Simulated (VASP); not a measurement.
# CrCuO4 (P2_1/m) in VASP: single point with PBE+U

Aim: the single point of CrCuO4 with PBE+U.

All numbers are computed with VASP 6.6.1; they aren't measurements. Logs are shortened: lines on timing, memory, paths and dates and some standing lists are left out, and cuts for length are marked.

**1. The cell of the first run**

The structure is monoclinic, space group P2_1/m (No. 11). The conventional cell has a = 4.656 Å, b = 5.850 Å, c = 4.669 Å, α = 90.00°, β = 107.81°, γ = 90.00°. Within 2.5 Å of Cu (site symmetry -1) lie 6 O at 1.91 to 2.15 Å. Within 2.2 Å of Cr (site symmetry m) lie 4 O at 1.62 to 1.70 Å. O (site symmetry 1) has 1 Cr at 1.62 Å and 1 Cu at 1.92 Å within 2.2 Å. Within 2.3 Å of O (site symmetry m) lie 1 Cr at 1.70 Å and 2 Cu at 1.91 Å. O (site symmetry m) has 1 Cr at 1.63 Å and 2 Cu at 2.15 Å within 2.2 Å.

**2. Single point, PBE+U, collinear spin**

INCAR

```
SYSTEM = CrCuO4
  PREC = Accurate
  ENCUT = 700
  EDIFF = 1E-6
  ISMEAR = -1
  SIGMA = 0.1
  LREAL = .False.
  LASPH = .True.
  NELM = 200
  ALGO = Normal
  ISIF = 2
  LWAVE = .False.
  LCHARG = .False.
  ISPIN = 2
  MAGMOM = 0.68 -0.68 0 0 0.04 -0.04 0.04 -0.04 0 0 0 0
  LORBIT = 11
  LMAXMIX = 4
  LDAU = .True.
  LDAUTYPE = 2
  LDAUL = 2 2 -1
  LDAUU = 4.76 2.13 0
  LDAUJ = 0 0 0
  LDAUPRINT = 1
  GGA = PE
  NBANDS = 73
  ISYM = 0
  GGA_COMPAT = .False.
```

KPOINTS

```
regular mesh
0
Gamma
  4 4 3
  0 0 0
```

POSCAR

```
CrCuO4
1.0
    2.7527249086      3.7712905929      0.0000332884
    2.7410732766     -3.7637062814     -0.0000101108
   -0.0000282719     -0.0000344586     -5.8499508482
Cu Cr O
2 2 8
Direct
    0.0001987256     -0.0004195254     -0.0002044551
    0.0002072118     -0.0004091183      0.4997954620
    0.3595545821      0.6188976638      0.7497949980
    0.6408484000      0.3802766838      0.2497973734
    0.2636697994      0.7543742693      0.9834701934
    0.7367337613      0.2447964062      0.4834747555
    0.7367444602      0.2448042388      0.0161253407
    0.2636669950      0.7543749259      0.5161165887
    0.2118801580      0.2357940704      0.7497987264
    0.7885185023      0.7633831032      0.2497977476
    0.2764430297      0.2974076613      0.2498025427
    0.7239598830      0.7017639865      0.7497904227
```

Potentials or basis: VASP PAW PBE potentials, release 64 (Cu_sv_GW, Cr_sv, O).

Run with:

```bash
$ cat potpaw_PBE.64/Cu_sv_GW/POTCAR potpaw_PBE.64/Cr_sv/POTCAR potpaw_PBE.64/O/POTCAR > POTCAR
$ mpirun -np 1 vasp_std > vasp.out
```

OUTCAR:

```text
SYSTEM = CrCuO4
   PREC = Accurate
   ENCUT = 700
   EDIFF = 1E-6
   ISMEAR = -1
   LREAL = .False.
   LASPH = .True.
   NELM = 200
   ISIF = 2
   ISPIN = 2
   LORBIT = 11
   GGA = PE
   ISYM = 0

 ion  position               nearest neighbor table
   1  0.000  1.000  1.000-  10 1.91   9 1.91   5 1.92   7 1.92  12 2.15  11 2.15
   2  0.000  1.000  0.500-   9 1.91  10 1.91   8 1.92   6 1.92  11 2.15  12 2.15
   3  0.360  0.619  0.750-   5 1.62   8 1.62  12 1.63   9 1.70
   4  0.641  0.380  0.250-   7 1.62   6 1.62  11 1.63  10 1.70
   5  0.264  0.754  0.983-   3 1.62   1 1.92
   6  0.737  0.245  0.483-   4 1.62   2 1.92
   7  0.737  0.245  0.016-   4 1.62   1 1.92
   8  0.264  0.754  0.516-   3 1.62   2 1.92
   9  0.212  0.236  0.750-   3 1.70   2 1.91   1 1.91
  10  0.789  0.763  0.250-   4 1.70   2 1.91   1 1.91
  11  0.276  0.297  0.250-   4 1.63   2 2.15   1 2.15
  12  0.724  0.702  0.750-   3 1.63   1 2.15   2 2.15

IMPORTANT INFORMATION: All symmetrisations will be switched off!
NOSYMM: (Re-)initialisation of all symmetry stuff for point group C_1.

----------------------------------------------------------------------------------------

                                     Primitive cell

  volume of cell :     121.0813

  direct lattice vectors                    reciprocal lattice vectors
     2.752724909  3.771290593  0.000033288     0.181840605  0.132432870 -0.000001659
     2.741073277 -3.763706281 -0.000010111     0.182207036 -0.132995810 -0.000000097
    -0.000028272 -0.000034459 -5.849950848     0.000000720  0.000000983 -0.170941607

  length of vectors
     4.669060629  4.656067835  5.849950848     0.224954375  0.225582112  0.170941607

  position of ions in fractional coordinates (direct lattice)
     0.000198726  0.999580475  0.999795545
     0.000207212  0.999590882  0.499795462
     0.359554582  0.618897664  0.749794998
     0.640848400  0.380276684  0.249797373
     0.263669799  0.754374269  0.983470193
     0.736733761  0.244796406  0.483474755
     0.736744460  0.244804239  0.016125341
     0.263666995  0.754374926  0.516116589
     0.211880158  0.235794070  0.749798726
[... 270 lines left out ...]
  ---------------------------------------------------
  free energy    TOTEN  =       -73.24432363 eV

  energy without entropy =      -73.24351778  energy(sigma->0) =      -73.24392070

 E-fermi :   4.8134     XC(G=0): -11.4528

 val. band max:        4.2731713917   @ k =   0.5000   0.5000   0.0000
 cond. band min:       5.5466131415   @ k =  -0.2500  -0.0000   0.3333
 fundamental gap:      1.2734417498
 Fermi energy:         4.8133820072

 spin component 1

 k-point     1 :       0.0000    0.0000    0.0000
  band No.  band energies     occupation
      1    -107.9280      1.00000
      2    -106.9912      1.00000
      3     -68.7433      1.00000
      4     -68.7426      1.00000
      5     -65.8930      1.00000
      6     -65.6941      1.00000
[... 3449 lines left out ...]
     68       8.5907      0.00000
     69      13.7228      0.00000

 [... further k-points ...]

 [bands above 69 left out]

------------------------ aborting loop because EDIFF is reached ----------------------------------------

  FORCE on cell =-STRESS in cart. coord.  units (eV):
  Direction    XX          YY          ZZ          XY          YZ          ZX
  --------------------------------------------------------------------------------------
  -------------------------------------------------------------------------------------
  Total       13.9181356     14.2545660     14.0652002      0.3224982     -0.0001494     -0.0006808
  in kB      184.1681699    188.6199002    186.1141646      4.2673754     -0.0019763     -0.0090079
  external PRESSURE =     186.3007449 kB  Pullay stress =       0.0000000 kB

 VOLUME and BASIS-vectors are now :
 -----------------------------------------------------------------------------
  energy-cutoff  :      700.00
  volume of cell :      121.08
      direct lattice vectors                 reciprocal lattice vectors
     2.752724909  3.771290593  0.000033288     0.181840605  0.132432870 -0.000001659
     2.741073277 -3.763706281 -0.000010111     0.182207036 -0.132995810 -0.000000097
    -0.000028272 -0.000034459 -5.849950848     0.000000720  0.000000983 -0.170941607

 POSITION                                       TOTAL-FORCE (eV/Angst)
 -----------------------------------------------------------------------------------
      2.74044     -3.76141     -5.84876         0.000142      0.000450     -0.000708
      2.74051     -3.76140     -2.92379        -0.000141      0.000142      0.000507
      2.68618     -0.97339     -4.38626        -0.181633      0.041163      0.000163
      2.80644      0.98557     -1.46128         0.182349     -0.040983     -0.000614
      2.79358     -1.84490     -5.75325        -0.003751     -0.192108     -0.101765
      2.69902      1.85708     -2.82828         0.003940      0.191883     -0.101482
      2.69908      1.85711     -0.09431         0.003586      0.191867      0.101974
      2.79359     -1.84490     -3.01926        -0.003922     -0.191972      0.101580
      1.22956     -0.08842     -4.38628        -0.163540     -0.004353     -0.000023
      4.26306      0.10057     -1.46129         0.163352      0.004371      0.000144
      1.57618     -0.07682     -1.46133        -0.417094     -0.122248      0.000408
      3.91643      0.08900     -4.38622         0.416712      0.121789     -0.000183
 -----------------------------------------------------------------------------------
    total drift:                                0.000262      0.001357     -0.000655

  FREE ENERGIE OF THE ION-ELECTRON SYSTEM (eV)
  ---------------------------------------------------
  free  energy   TOTEN  =       -73.2443236296 eV

  energy  without entropy=      -73.2435177782  energy(sigma->0) =      -73.24392070

 total charge

# of ion       s       p       d       f       tot
--------------------------------------------------
    1        2.223   6.432   8.840   0.017  17.511
    2        2.223   6.432   8.840   0.017  17.511
    3        2.266   6.120   3.512   0.000  11.897
    4        2.266   6.120   3.512   0.000  11.897
    5        1.596   3.418   0.000   0.000   5.013
    6        1.596   3.418   0.000   0.000   5.013
    7        1.596   3.418   0.000   0.000   5.013
    8        1.596   3.418   0.000   0.000   5.013
    9        1.572   3.490   0.000   0.000   5.063
   10        1.572   3.490   0.000   0.000   5.063
   11        1.595   3.427   0.000   0.000   5.022
   12        1.595   3.427   0.000   0.000   5.022
--------------------------------------------------
tot         21.695  52.609  24.703   0.033  99.040

 magnetization (x)

# of ion       s       p       d       f       tot
--------------------------------------------------
    1        0.001  -0.000   0.703   0.001   0.705
    2       -0.001   0.000  -0.703  -0.001  -0.705
    3        0.000   0.000  -0.000   0.000   0.000
    4       -0.000   0.000   0.000   0.000   0.000
    5        0.004   0.027   0.000   0.000   0.031
    6       -0.004  -0.027   0.000   0.000  -0.031
    7        0.004   0.027   0.000   0.000   0.031
    8       -0.004  -0.027   0.000   0.000  -0.031
    9       -0.000  -0.000   0.000   0.000  -0.000
   10       -0.000   0.000   0.000   0.000   0.000
   11       -0.000  -0.000   0.000   0.000  -0.000
   12       -0.000   0.000   0.000   0.000  -0.000
--------------------------------------------------
tot          0.000  -0.000   0.000   0.000   0.000
```

OSZICAR:

```text
N       E                     dE             d eps       ncg     rms          rms(c)
DAV:   1     0.260834318317E+04    0.26083E+04   -0.72418E+04 12595   0.511E+03
DAV:   2     0.283251530323E+03   -0.23251E+04   -0.22120E+04 12424   0.123E+03
DAV:   3    -0.680872155002E+02   -0.35134E+03   -0.33270E+03 14386   0.541E+02
[... 13 lines left out ...]
DAV:  17    -0.732443081978E+02   -0.59341E-04   -0.64761E-04 14560   0.176E-01    0.201E-01
DAV:  18    -0.732443134963E+02   -0.52985E-05   -0.17538E-04 14656   0.182E-01    0.162E-01
DAV:  19    -0.732443194891E+02   -0.59928E-05   -0.51521E-05 11728   0.725E-02    0.131E-01
DAV:  20    -0.732443226317E+02   -0.31427E-05   -0.19276E-05  7888   0.737E-02    0.867E-02
DAV:  21    -0.732443236296E+02   -0.99788E-06   -0.67391E-06  6656   0.578E-02
   1 F= -.73244324E+02 E0= -.73243921E+02  d E =-.805851E-03  mag=    -0.0000
```

Wall time 12 min (1 thread of AMD EPYC 9R45 (Zen 5), shared host); peak memory 0.67 GiB.

Results:

```yaml
Free_energy: -73.2443 eV
Pressure: 18.6 GPa
Largest_force: 0.435 eV/Å
Band_gap_on_the_k_mesh: 1.27 eV (least direct gap 1.52 eV)
Net_moment: 0.00 μB per cell
Site_moments: Cu +0.70, -0.70; Cr +0.00; O +0.03, -0.03, -0.00, +0.00 (each value once) μB
Valence_electrons_inside_the_program's_atomic_spheres: Cu 17.51; Cr 11.90; O 5.01, 5.06, 5.02 (each value once)
```

Forces in eV/Å, atoms in the order of the input:
```
Cu   0.000  0.000 -0.001
Cu   0.000  0.000  0.001
Cr  -0.182  0.041  0.000
Cr   0.182 -0.041 -0.001
O   -0.004 -0.192 -0.102
O    0.004  0.192 -0.101
O    0.004  0.192  0.102
O   -0.004 -0.192  0.102
O   -0.164 -0.004  0.000
O    0.163  0.004  0.000
O   -0.417 -0.122  0.000
O    0.417  0.122  0.000
```

Eigenvalues of the final occupation matrices:
```tsv
site	spin	trace	eigenvalues
site 1 d	1	4.79	0.95 0.95 0.95 0.95 0.97
site 1 d	2	4.08	0.29 0.95 0.95 0.95 0.95
site 2 d	1	4.08	0.29 0.95 0.95 0.95 0.95
site 2 d	2	4.79	0.95 0.95 0.95 0.95 0.97
site 3 d	1	1.77	0.31 0.32 0.36 0.39 0.40
site 3 d	2	1.77	0.31 0.32 0.36 0.39 0.40
site 4 d	1	1.77	0.31 0.32 0.36 0.39 0.40
site 4 d	2	1.77	0.31 0.32 0.36 0.39 0.40
```

Caveat: the cell stands under pressure; an odd mesh through Γ misses points on the zone boundary, where band edges can lie.
